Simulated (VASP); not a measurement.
# Nb (P-1) in VASP: single point with PBEsol-based global hybrid with 25 % exact exchange

Aim: the single point of Nb with PBEsol-based global hybrid with 25 % exact exchange.

Everything below comes from runs of VASP 6.6.1. Logs are shortened: lines on timing, memory, paths and dates and some standing lists are left out, and cuts for length are marked.

## Step 1: The cell of the first run

The typed cell holds 1 atom: a = 2.707 Å, b = 3.357 Å, c = 2.926 Å, α = 126.55°, β = 106.47°, γ = 102.66°.

## Step 2: Single point, PBEsol-based global hybrid with 25 % exact exchange

File POSCAR:

```
Nb
1.0
   -1.4545883700      1.6009203400      1.6273015200
    1.6190107300     -1.9818268200      2.1726303600
    1.2182993000      1.7455377500     -2.0082080000
Nb
1
Direct
    0.0000000000      0.0000000000      0.0000000000
```

File INCAR.step1:

```
SYSTEM = Nb
PREC = Accurate
ENCUT = 520
EDIFF = 1E-5
ISMEAR = -1
SIGMA = 0.05
LREAL = .FALSE.
LASPH = .TRUE.
NELM = 100
ALGO = Normal
ISIF = 2
LWAVE = .TRUE.
LCHARG = .FALSE.
GGA = PE
NBANDS = 12
KPAR = 4
```

File INCAR.step2:

```
SYSTEM = Nb
PREC = Accurate
ENCUT = 520
EDIFF = 1E-6
ISMEAR = -1
SIGMA = 0.05
LREAL = .FALSE.
LASPH = .TRUE.
NELM = 100
ALGO = Normal
ISIF = 2
LWAVE = .FALSE.
LCHARG = .FALSE.
GGA = PS
LHFCALC = .TRUE.
AEXX = 0.25
PRECFOCK = Normal
ISTART = 1
NBANDS = 12
KPAR = 4
```

File KPOINTS:

```
Automatic mesh
0
G
  6 6 7
  0 0 0
```

Potentials or basis: VASP PAW PBE potentials, release 64 (Nb_sv).

Started as:

```sh
$ cat potpaw_PBE.64/Nb_sv/POTCAR > POTCAR
$ cp INCAR.step1 INCAR
$ mpirun -np 4 vasp_std > vasp.out
$ cp INCAR.step2 INCAR
$ mpirun -np 4 vasp_std > vasp.out
```

OUTCAR:

```text
SYSTEM = Nb
   PREC = Accurate
   ENCUT = 520
   EDIFF = 1E-6
   ISMEAR = -1
   LREAL = .FALSE.
   LASPH = .TRUE.
   NELM = 100
   ISIF = 2
   GGA = PS
   LHFCALC = .TRUE.
   AEXX = 0.25
   PRECFOCK = Normal
   ISTART = 1

 ion  position               nearest neighbor table
   1  0.000  0.000  0.000-

  LATTYP: Found a triclinic cell.
 ALAT       =     2.7068216598
 B/A-ratio  =     1.6678830294
 C/A-ratio  =     3.0197523394
 COS(alpha) =     0.0039638989
 COS(beta)  =     0.5989314928
 COS(gamma) =     0.7833223595

  Lattice vectors:

 A1 = (  -1.4545883700,   1.6009203400,   1.6273015200)
 A2 = (  -2.6728876700,  -0.1446174100,   3.6355095200)
 A3 = (   0.9101435200,   8.0575474500,   1.0299109200)

Analysis of symmetry for initial positions (statically):
=====================================================================
 Subroutine PRICEL returns:
 Original cell was already a primitive cell.

 Routine SETGRP: Setting up the symmetry group for a
 triclinic supercell.

 Subroutine GETGRP returns: Found  2 space group operations
 (whereof  2 operations were pure point group operations)
 out of a pool of  2 trial point group operations.

The static configuration has the point symmetry S_2 .

Analysis of symmetry for dynamics (positions and initial velocities):
=====================================================================
 Subroutine PRICEL returns:
 Original cell was already a primitive cell.

 Routine SETGRP: Setting up the symmetry group for a
 triclinic supercell.

 Subroutine GETGRP returns: Found  2 space group operations
 (whereof  2 operations were pure point group operations)
 out of a pool of  2 trial point group operations.

The dynamic configuration has the point symmetry S_2 .

 Subroutine INISYM returns: Found  2 space group operations
 (whereof  2 operations are pure point group operations),
 and found     1 'primitive' translations

----------------------------------------------------------------------------------------

                                     Primitive cell

  volume of cell :      17.6977

  direct lattice vectors                    reciprocal lattice vectors
    -1.454588370  1.600920340  1.627301520     0.010595277  0.333276093  0.296111867
     1.619010730 -1.981826820  2.172630360     0.342162717  0.053033731  0.253673413
     1.218299300  1.745537750 -2.008208000     0.378762966  0.327437888  0.016433482

  length of vectors
     2.706821660  3.356956355  2.926440601     0.445945570  0.429229661  0.500946119

  position of ions in fractional coordinates (direct lattice)
     0.000000000  0.000000000  0.000000000

  ion indices of the primitive-cell ions
   primitive index   ion index
                 1           1

----------------------------------------------------------------------------------------

 KPOINTS: Automatic mesh

Automatic generation of k-mesh.
 Grid dimensions read from file:
 generate k-points for:    6    6    7

 Generating k-lattice:

  Cartesian coordinates                     Fractional coordinates (reciprocal lattice)
     0.001765880  0.055546015  0.049351978     0.166666667  0.000000000  0.000000000
     0.057027120  0.008838955  0.042278902     0.000000000  0.166666667  0.000000000
     0.054108995  0.046776841  0.002347640    -0.000000000 -0.000000000  0.142857143

  Length of vectors
     0.074324262  0.071538277  0.071563731

  Shift w.r.t. Gamma in fractional coordinates (k-lattice)
     0.000000000  0.000000000  0.000000000

 Subroutine IBZKPT returns following result:
 ===========================================

 Found    128 irreducible k-points:

 Following reciprocal coordinates:
            Coordinates               Weight
  0.000000  0.000000  0.000000      1.000000
  0.166667 -0.000000  0.000000      2.000000
  0.333333  0.000000  0.000000      2.000000
  0.500000  0.000000  0.000000      1.000000
 -0.000000  0.166667  0.000000      2.000000
  0.166667  0.166667  0.000000      2.000000
[... 16 lines left out ...]
  0.333333  0.000000  0.142857      2.000000
  0.500000  0.000000  0.142857      2.000000
 [... further k-points ...]
   k-points           NKPTS =    128   k-points in BZ     NKDIM =    252   number of bands    NBANDS=     12
   number of dos      NEDOS =    301   number of ions     NIONS =      1
   total plane-waves  NPLWV =  13440
   dimension x,y,z NGX =    20 NGY =   28 NGZ =   24
   dimension x,y,z NGXF=    40 NGYF=   56 NGZF=   48
   ions per type =               1
   NGX,Y,Z   is equivalent  to a cutoff of  12.28, 13.87, 13.63 a.u.
   NGXF,Y,Z  is equivalent  to a cutoff of  24.57, 27.73, 27.27 a.u.
 SYSTEM =  Nb
   PREC   = accura    normal or accurate (medium, high low for compatibility)
   ISTART =      1    job   : 0-new  1-cont  2-samecut
   ICHARG =      0    charge: 1-file 2-atom 10-const
   ISPIN  =      1    spin polarized calculation?
   LNONCOLLINEAR =      F non collinear calculations
   LSORBIT =      F    spin-orbit coupling
   LASPH  =      T    aspherical Exc in radial PAW
   ENCUT  =  520.0 eV  38.22 Ry    6.18 a.u.   5.03  6.24  5.44*2*pi/ulx,y,z
   NELM   =    100;   NELMIN=  2; NELMDL=  0     # of ELM steps
   EDIFF  = 0.1E-05   stopping-criterion for ELM
   LREAL  =      F    real-space projection
   EDIFFG = 0.1E-04   stopping-criterion for IOM
   NSW    =      0    number of steps for IOM
   IBRION =     -1    ionic relax: 0-MD 1-quasi-New 2-CG
   NFREE  =      0    steps in history (QN), initial steepest desc. (CG)
   ISIF   =      2    stress and relaxation
   ISYM   =      3    0-nonsym 1-usesym 2-fastsym
   POTIM  = 0.5000    time-step for ionic-motion
   TEBEG  =    0.0;   TEEND  =   0.0 temperature during run
   PSTRESS=    0.0 pullay stress
   NELECT =      13.0000    total number of electrons
   NUPDOWN=      -1.0000    fix difference up-down
   EMIN   =  10.00;   EMAX   =-10.00  energy-range for DOS
   EFERMI =   0.00;   METHOD = LEGACY
   ISMEAR =    -1;   SIGMA  =   0.05  broadening in eV -4-tet -1-fermi 0-gaus
   EFERMI_NEDOS =   21; number of points for ismear=-14 and -15
   IALGO  =     38    algorithm
   IMIX   =      1    mixing-type and parameters
     AMIX     =   0.40;   BMIX     =  1.00
     AMIX_MAG =   1.60;   BMIX_MAG =  1.00
  volume/ion in A,a.u.               =      17.70       119.43
  Fermi-wavevector in a.u.,A,eV,Ry     =   1.477124  2.791359 29.686481  2.181895
  Thomas-Fermi vector in A             =   2.591566
   LORBIT       =      0    0 simple, 1 ext, 2 COOP (PROOUT), +10 PAW based schemes
   GGA     = PS    functional components
   LHFCALC =     T    Hartree Fock is set to
   PRECFOCK=normal    Normal, Fast or Accurate (Low or Medium for compatibility)
   ENCUT4O =  -1.0   cutoff for four orbital integrals eV
   NKREDX  =     1    reduce k-point grid by
   NKREDY  =     1    reduce k-point grid by
   NKREDZ  =     1    reduce k-point grid by
   AEXX    =    0.2500 exact exchange contribution
   HFSCREEN=    0.0000 screening length (either q_TF or 0.3 A-1)
   HFSCREENC=   0.0000 screening length for correlation (either q_TF or 0.3 A-1)
   ENCUTFOCK=  -1.0 apply spherical cutoff to Coloumb kernel
   IVDW    =     0    specifies the selected vdW correction
   LEPSILON=     F    determine dielectric tensor
   LRPA    =     F    only Hartree local field effects (RPA)
 non-spin polarized calculation
  energy-cutoff  :      520.00
  volume of cell :       17.70
 maximum number of plane-waves:       490
  NGX = 16; NGY = 20; NGZ = 18

 number of electron      13.0000000 magnetization

 Free energy of the ion-electron system (eV)
  ---------------------------------------------------
  ext. energy  EPLUGINS =         0.00000000
  ---------------------------------------------------
  free energy    TOTEN  =       -13.13839729 eV

  energy without entropy =      -13.13769688  energy(sigma->0) =      -13.13804708

 E-fermi :  11.6357     XC(G=0):  -9.9407

 val. band max:       11.6312409265   @ k =  -0.1667   0.5000   0.1429
 cond. band min:      11.9767514808   @ k =   0.1667   0.3333   0.1429
 fundamental gap:      0.3455105543
 Fermi energy:        11.6357111045

 k-point     1 :       0.0000    0.0000    0.0000
  band No.  band energies     occupation
      1     -47.3831      2.00000
      2     -21.5029      2.00000
      3     -20.8344      2.00000
      4     -20.6353      2.00000
      5       3.9415      2.00000
      6       8.3923      2.00000
      7      10.7786      2.00000
      8      14.1381      0.00000
      9      16.0428      0.00000
     10      17.8181      0.00000
     11      24.6437      0.00000
     12      26.5971      0.00000

 k-point     2 :       0.1667   -0.0000    0.0000
  band No.  band energies     occupation
      1     -47.2602      2.00000
      2     -21.4555      2.00000
      3     -21.3159      2.00000
      4     -21.0064      2.00000
      5       5.2169      2.00000
      6       9.3679      2.00000
      7      12.1539      0.00006
      8      12.9848      0.00000
      9      15.4592      0.00000
     10      16.2259      0.00000
     11      26.7568      0.00000
     12      29.5355      0.00000

 k-point     3 :       0.3333    0.0000    0.0000
  band No.  band energies     occupation
      1     -47.0059      2.00000
      2     -22.5917      2.00000
      3     -21.4343      2.00000
      4     -21.2182      2.00000
      5       6.6381      2.00000
      6       9.5897      2.00000
      7      12.8660      0.00000
      8      14.3001      0.00000
      9      15.1768      0.00000
     10      16.9229      0.00000
     11      25.1811      0.00000
     12      27.4985      0.00000
[... 286 lines left out ...]
 k-point    23 :       0.3333    0.0000    0.1429
  band No.  band energies     occupation
      1     -46.8909      2.00000
      2     -22.9412      2.00000
      3     -21.6081      2.00000
      4     -21.3660      2.00000
      5       7.2963      2.00000
      6      10.0991      2.00000
      7      12.2769      0.00001
      8      13.6470      0.00000
      9      15.5466      0.00000
     10      19.9985      0.00000
     11      25.7359      0.00000
     12      26.8959      0.00000

 k-point    24 :       0.5000    0.0000    0.1429
  band No.  band energies     occupation
      1     -46.8901      2.00000
      2     -22.8905      2.00000
      3     -21.6889      2.00000
      4     -21.3447      2.00000
      5       7.3381      2.00000
      6      10.8420      2.00000
      7      11.2088      1.99961
      8      13.0114      0.00000
      9      15.2537      0.00000
     10      20.5693      0.00000
     11      25.6347      0.00000
     12      26.9712      0.00000

 [... further k-points ...]
[... 5 lines left out ...]
  --------------------------------------------------------------------------------------
  -------------------------------------------------------------------------------------
  Total        1.8967678     -0.8205182     -0.7104336      0.0146652      0.9605456     -0.0971663
  in kB      171.7147563    -74.2816703    -64.3156930      1.3276390     86.9583767     -8.7964872
  external PRESSURE =      11.0391310 kB  Pullay stress =       0.0000000 kB

 VOLUME and BASIS-vectors are now :
 -----------------------------------------------------------------------------
  energy-cutoff  :      520.00
  volume of cell :       17.70
      direct lattice vectors                 reciprocal lattice vectors
    -1.454588370  1.600920340  1.627301520     0.010595277  0.333276093  0.296111867
     1.619010730 -1.981826820  2.172630360     0.342162717  0.053033731  0.253673413
     1.218299300  1.745537750 -2.008208000     0.378762966  0.327437888  0.016433482

 POSITION                                       TOTAL-FORCE (eV/Angst)
 -----------------------------------------------------------------------------------
      0.00000      0.00000      0.00000         0.000000     -0.000000      0.000000
 -----------------------------------------------------------------------------------
    total drift:                               -0.000000     -0.000000      0.000001

  FREE ENERGIE OF THE ION-ELECTRON SYSTEM (eV)
  ---------------------------------------------------
  free  energy   TOTEN  =       -13.1383972868 eV

  energy  without entropy=      -13.1376968784  energy(sigma->0) =      -13.13804708
```

Run time: 56 min. Hardware: 4 MPI ranks of Oxide Virtual Turin-like, shared host; peak memory 0.14 GiB.

Results:

```
Free energy            : -13.1384 eV
Pressure               : 1.1 GPa
Band gap on the k mesh : zero (an odd number of electrons rules out a gap without spin polarisation)
```

Caveat: the k points lie up to 0.45 Å⁻¹ apart, too coarse for converged energies and pressures of a metal; the PAW data sets were made with another functional, which shifts forces and pressure a little.

The gap in the log of VASP goes by the Fermi energy; the results here count the filled bands.